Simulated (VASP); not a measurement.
# B8N7 (a cell with a defect) in VASP: further runs, part 2 of 2

VASP 6.6.1. Earlier steps stand in the parts before.

## (5) Single point, PBE

Contents of INCAR:

```
  PREC = Accurate
  ENCUT = 520
  EDIFF = 1E-7
  ISMEAR = 0
  SIGMA = 0.05
  LREAL = Auto
  LASPH = T
  NELM = 80
  ALGO = Normal
  ISIF = 2
  LWAVE = F
  LCHARG = F
  GGA = PE
  NELECT = 56.0
  NBANDS = 42
```

Contents of KPOINTS:

```
regular mesh
0
Gamma
  6 6 6
```

Contents of POSCAR:

```
B8N7
1.0
   -1.2770455854     -2.2119078376     -4.2240394007
   -1.2770455854     -2.2119078376      4.2240394007
   -2.5540911709      4.4238156750      0.0000000000
B N
8 7
Direct
    0.6667526990      0.6665806343      0.8333333333
    0.6667526990      0.6665806343      0.3333333333
    0.1667526990      0.1665806343      0.8333333333
    0.1667526990      0.1665806343      0.3333333333
    0.0834193657      0.5832473010      0.1666666667
    0.0834193657      0.5832473010      0.6666666667
    0.5834193657      0.0832473010      0.1666666667
    0.5834193657      0.0832473010      0.6666666667
    0.7749634139      0.4001354785      0.6062747231
    0.3540806343      0.9792526990      0.8333333333
    0.3540806343      0.9792526990      0.3333333333
    0.2707473010      0.3959193657      0.1666666667
    0.2707473010      0.3959193657      0.6666666667
    0.7707473010      0.8959193657      0.1666666667
    0.7707473010      0.8959193657      0.6666666667
```

Potentials or basis: VASP PAW PBE potentials, release 64 (B, N).

Command:

```console
cat potpaw_PBE.64/B/POTCAR potpaw_PBE.64/N/POTCAR > POTCAR
mpirun -np 1 vasp_std > vasp.out
```

OUTCAR:

```text
PREC = Accurate
   ENCUT = 520
   EDIFF = 1E-7
   ISMEAR = 0
   LREAL = Auto
   LASPH = T
   NELM = 80
   ISIF = 2
   GGA = PE
   NELECT = 56.0

 ion  position               nearest neighbor table
   1  0.667  0.667  0.833-  15 1.57  13 1.57  14 1.57   9 1.88
   2  0.667  0.667  0.333-  14 1.57  12 1.57  15 1.57
   3  0.167  0.167  0.833-  13 1.57  15 1.57  12 1.57  10 1.58
[... 1280 lines left out ...]
  energy-cutoff  :      520.00
  volume of cell :       95.45
      direct lattice vectors                 reciprocal lattice vectors
    -1.277045585 -2.211907838 -4.224039401    -0.195764351 -0.113024601 -0.118370108
    -1.277045585 -2.211907838  4.224039401    -0.195764351 -0.113024601  0.118370108
    -2.554091171  4.423815675  0.000000000    -0.195764351  0.113024601  0.000000000

 POSITION                                       TOTAL-FORCE (eV/Angst)
 -----------------------------------------------------------------------------------
     -3.83114      0.73730     -0.00073         1.945551     -1.453299      2.751928
     -2.55409     -1.47461     -0.00073        -0.874742      0.297095      4.617249
     -2.55409      2.94921     -0.00073         0.617325     -0.103587      0.744930
     -1.27705      0.73730     -0.00073        -0.259090      0.514455      0.580929
     -1.27705     -0.73730      2.11129        -2.656629     -1.282725     -3.699010
     -2.55409      1.47461      2.11129        -7.174514     -6.198770     -7.261560
     -1.27705     -0.73730     -2.11275         2.949323      1.429779     -1.731121
     -2.55409      1.47461     -2.11275         2.065858     -0.012780     -1.728698
     -3.04914      0.08284     -1.58329         0.071746      7.033348      4.782520
     -3.83114      0.73730      2.64075        -1.529843     -1.033853      1.000348
     -2.55409     -1.47461      2.64075         5.277439      1.614287      1.544021
     -1.27705     -0.73730      0.52873         0.549499      0.260437      1.126365
     -2.55409      1.47461      0.52873        -0.432636     -0.628286     -0.215303
     -2.55409     -2.94921      0.52873        -0.348783     -0.083362     -1.860897
     -3.83114     -0.73730      0.52873        -0.200503     -0.352738     -0.651700
 -----------------------------------------------------------------------------------
    total drift:                               -0.000551      0.001180      0.004066

  FREE ENERGIE OF THE ION-ELECTRON SYSTEM (eV)
  ---------------------------------------------------
  free  energy   TOTEN  =      -139.3419187960 eV

  energy  without entropy=     -139.3381196782  energy(sigma->0) =     -139.34001924
```

OSZICAR:

```text
N       E                     dE             d eps       ncg     rms          rms(c)
DAV:   1     0.180875977409E+03    0.18088E+03   -0.29254E+04  9408   0.129E+03
DAV:   2    -0.130935839677E+03   -0.31181E+03   -0.29701E+03 11506   0.289E+02
DAV:   3    -0.146783618804E+03   -0.15848E+02   -0.15730E+02 12000   0.646E+01
DAV:   4    -0.146951624283E+03   -0.16801E+00   -0.16776E+00 12096   0.677E+00
DAV:   5    -0.146953684383E+03   -0.20601E-02   -0.20594E-02 12136   0.719E-01    0.188E+01
DAV:   6    -0.139948093224E+03    0.70056E+01   -0.30393E+01 11384   0.205E+01    0.880E+00
DAV:   7    -0.139500681314E+03    0.44741E+00   -0.29609E+00 11760   0.904E+00    0.558E+00
DAV:   8    -0.139362972815E+03    0.13771E+00   -0.61987E-01 11672   0.409E+00    0.297E+00
DAV:   9    -0.139347058226E+03    0.15915E-01   -0.23482E-01 11584   0.224E+00    0.642E-01
DAV:  10    -0.139342093125E+03    0.49651E-02   -0.36181E-02 11656   0.101E+00    0.276E-01
DAV:  11    -0.139341820710E+03    0.27242E-03   -0.86811E-03 11528   0.450E-01    0.153E-01
DAV:  12    -0.139341872352E+03   -0.51642E-04   -0.89983E-04 12000   0.164E-01    0.489E-02
DAV:  13    -0.139341908081E+03   -0.35729E-04   -0.19394E-04 11648   0.786E-02    0.188E-02
DAV:  14    -0.139341916133E+03   -0.80523E-05   -0.18912E-05 11568   0.254E-02    0.103E-02
DAV:  15    -0.139341918228E+03   -0.20949E-05   -0.35576E-06 11952   0.111E-02    0.469E-03
DAV:  16    -0.139341918650E+03   -0.42168E-06   -0.65312E-07 11528   0.507E-03    0.228E-03
DAV:  17    -0.139341918787E+03   -0.13755E-06   -0.18311E-07  7288   0.231E-03    0.546E-04
DAV:  18    -0.139341918796E+03   -0.86384E-08   -0.34711E-08  6096   0.977E-04
   1 F= -.13934192E+03 E0= -.13934002E+03  d E =-.379912E-02
```

It took 33 min on 1 thread of Intel Xeon 8259CL, shared host; peak memory 0.4 GiB.

Results:

```
Free energy   : -139.3419 eV
Largest force : 11.943 eV/Å
```

Forces in eV/Å, atoms in the order of the input:
```
B    1.946 -1.453  2.752
B   -0.875  0.297  4.617
B    0.617 -0.104  0.745
B   -0.259  0.514  0.581
B   -2.657 -1.283 -3.699
B   -7.175 -6.199 -7.262
B    2.949  1.430 -1.731
B    2.066 -0.013 -1.729
N    0.072  7.033  4.783
N   -1.530 -1.034  1.000
N    5.277  1.614  1.544
N    0.549  0.260  1.126
N   -0.433 -0.628 -0.215
N   -0.349 -0.083 -1.861
N   -0.201 -0.353 -0.652
```

Caveat: the cell carries a net charge on a neutralising background, which shifts energy and pressure; the cell differs from its parent crystal (atoms taken out, atom 9 moved 0.625 of the way to it and +0.350 Å across, host rigid); the cell is charged against a uniform background, so pressure and absolute levels hang on convention.

## (6) Single point, PBE

Contents of INCAR:

```
PREC = Accurate ; ENCUT = 520
EDIFF = 1E-7 ; ISMEAR = 0
SIGMA = 0.05 ; LREAL = Auto
LASPH = True ; NELM = 60
ALGO = Normal ; ISIF = 2
LWAVE = False ; LCHARG = False
GGA = PE ; NELECT = 56.0
NBANDS = 42
```

KPOINTS is that of step 5.

Edit POSCAR of step 5 so:

```diff
@@ -16,3 +16,3 @@
     0.5834193657      0.0832473010      0.6666666667
-    0.7749634139      0.4001354785      0.6062747231
+    0.9727564650      0.5979285297      0.4551712487
     0.3540806343      0.9792526990      0.8333333333
```

Potentials or basis: VASP PAW PBE potentials, release 64 (B, N).

Command:

```console
cat potpaw_PBE.64/B/POTCAR potpaw_PBE.64/N/POTCAR > POTCAR
mpirun -np 1 vasp_std > vasp.out
```

OUTCAR:

```text
PREC = Accurate
   ENCUT = 520
   EDIFF = 1E-7
   ISMEAR = 0
   LREAL = Auto
   LASPH = True
   NELM = 60
   ISIF = 2
   GGA = PE
   NELECT = 56.0

 ion  position               nearest neighbor table
   1  0.667  0.667  0.833-  15 1.57  13 1.57  14 1.57
   2  0.667  0.667  0.333-  14 1.57  12 1.57  15 1.57   9 1.70
   3  0.167  0.167  0.833-  13 1.57  15 1.57  12 1.57  10 1.58
   4  0.167  0.167  0.333-  12 1.57  14 1.57  13 1.57  11 1.58
   5  0.083  0.583  0.167-  11 1.57  12 1.58   9 1.70
   6  0.083  0.583  0.667-   9 1.11  10 1.57  13 1.58
   7  0.583  0.083  0.167-  11 1.57  10 1.57  14 1.58
   8  0.583  0.083  0.667-  10 1.57  11 1.57  15 1.58
   9  0.973  0.598  0.455-   6 1.11   5 1.70   2 1.70
  10  0.354  0.979  0.833-   8 1.57   6 1.57   7 1.57   3 1.58
  11  0.354  0.979  0.333-   7 1.57   5 1.57   8 1.57   4 1.58
  12  0.271  0.396  0.167-   4 1.57   2 1.57   3 1.57   5 1.58
  13  0.271  0.396  0.667-   3 1.57   1 1.57   4 1.57   6 1.58
  14  0.771  0.896  0.167-   2 1.57   4 1.57   1 1.57   7 1.58
[... 1258 lines left out ...]

  FORCE on cell =-STRESS in cart. coord.  units (eV):
  Direction    XX          YY          ZZ          XY          YZ          ZX
  --------------------------------------------------------------------------------------
  -------------------------------------------------------------------------------------
  Total      -24.8686245    -21.7224429    -31.4426849    -10.2249761     -9.2932819      4.7570421
  in kB     -417.4178072   -364.6094097   -527.7628676   -171.6253781   -155.9869688     79.8465579
  external PRESSURE =    -436.5966948 kB  Pullay stress =       0.0000000 kB

 VOLUME and BASIS-vectors are now :
 -----------------------------------------------------------------------------
  energy-cutoff  :      520.00
  volume of cell :       95.45
      direct lattice vectors                 reciprocal lattice vectors
    -1.277045585 -2.211907838 -4.224039401    -0.195764351 -0.113024601 -0.118370108
    -1.277045585 -2.211907838  4.224039401    -0.195764351 -0.113024601  0.118370108
    -2.554091171  4.423815675  0.000000000    -0.195764351  0.113024601  0.000000000

 POSITION                                       TOTAL-FORCE (eV/Angst)
 -----------------------------------------------------------------------------------
     -3.83114      0.73730     -0.00073        -0.042926      0.362048      3.861640
     -2.55409     -1.47461     -0.00073        -1.933745     -0.157593      1.111183
     -2.55409      2.94921     -0.00073         0.067423      0.000108      0.448834
     -1.27705      0.73730     -0.00073         0.095975      0.094698      0.174608
     -1.27705     -0.73730      2.11129        -3.351902      0.941086     -2.001976
     -2.55409      1.47461      2.11129       -15.475378     14.364280    -14.964627
     -1.27705     -0.73730     -2.11275         2.297761      2.268680     -2.166485
     -2.55409      1.47461     -2.11275         2.095979      1.673393     -1.650409
     -3.16839     -1.46062     -1.58329        22.857054    -16.372268     13.498618
     -3.83114      0.73730      2.64075        -3.831176     -1.454847      1.833330
     -2.55409     -1.47461      2.64075        -1.171127     -2.132726      1.035952
     -1.27705     -0.73730      0.52873         0.416736     -0.084720      0.238700
     -2.55409      1.47461      0.52873        -0.749427      0.632316     -1.267880
     -2.55409     -2.94921      0.52873        -0.123646     -0.508295     -0.536527
     -3.83114     -0.73730      0.52873        -1.151601      0.373841      0.385040
 -----------------------------------------------------------------------------------
    total drift:                               -0.001760      0.000732      0.003375

  FREE ENERGIE OF THE ION-ELECTRON SYSTEM (eV)
  ---------------------------------------------------
  free  energy   TOTEN  =      -138.2143575829 eV

  energy  without entropy=     -138.2103665790  energy(sigma->0) =     -138.21236208
```

stdout:

```text
POSCAR found type information on POSCAR B N
 POSCAR found :  2 types and      15 ions
 scaLAPACK will be used
 LDA part: xc-table for (Slater+PW92), standard interpolation
 POSCAR, INCAR and KPOINTS ok, starting setup
 FFT: planning ... GRIDC
 FFT: planning ... GRID_SOFT
 FFT: planning ... GRID
 WAVECAR not read
 entering main loop
 the old and the new charge density differ
 old charge density:    59.00000 new   56.00000
    0.197E+01
```

Run time: 42 min. Hardware: 1 thread of Intel Xeon 8259CL, shared host; peak memory 0.43 GiB.

What came out:

| Item | Value |
| --- | --- |
| Free energy | -138.2144 eV |
| Largest force | 31.188 eV/Å |

Forces in eV/Å, atoms in the order of the input:
```
B    -0.043   0.362   3.862
B    -1.934  -0.158   1.111
B     0.067   0.000   0.449
B     0.096   0.095   0.175
B    -3.352   0.941  -2.002
B   -15.475  14.364 -14.965
B     2.298   2.269  -2.166
B     2.096   1.673  -1.650
N    22.857 -16.372  13.499
N    -3.831  -1.455   1.833
N    -1.171  -2.133   1.036
N     0.417  -0.085   0.239
N    -0.749   0.632  -1.268
N    -0.124  -0.508  -0.537
N    -1.152   0.374   0.385
```

Levels at points of the mesh, in eV from the Fermi level:
| k point | band 26 | band 27 | band 28 | band 29 | band 30 | band 31 |
| --- | --- | --- | --- | --- | --- | --- |
| (0.00, 0.00, 0.00) | -0.55 | 0.00 | 0.24 | 0.76 | 3.79 | 5.50 |
| (0.50, 0.00, 0.00) | -1.31 | -0.70 | -0.56 | 0.22 | 3.32 | 4.53 |
| (0.00, 0.50, 0.50) | -1.27 | -1.15 | -0.94 | 0.62 | 3.44 | 4.25 |
| (0.00, 0.50, 0.00) | -1.27 | -1.11 | -0.57 | 0.33 | 3.33 | 4.30 |
| (0.50, 0.00, 0.50) | -1.32 | -1.20 | -0.09 | 0.36 | 3.17 | 4.69 |
| (0.50, 0.50, 0.00) | -0.86 | 0.03 | 0.13 | 0.31 | 3.33 | 4.74 |
| (0.00, 0.00, 0.50) | -1.21 | -0.89 | -0.22 | 0.06 | 3.55 | 5.53 |
| (0.50, 0.50, 0.50) | -1.35 | -1.23 | -0.74 | 0.14 | 3.55 | 3.83 |

Caveat: the cell carries a net charge on a neutralising background, which shifts energy and pressure; the cell differs from its parent crystal (atoms taken out, atom 9 moved 0.125 of the way to it and -0.525 Å across, host rigid); the cell is charged against a uniform background, so pressure and absolute levels hang on convention.
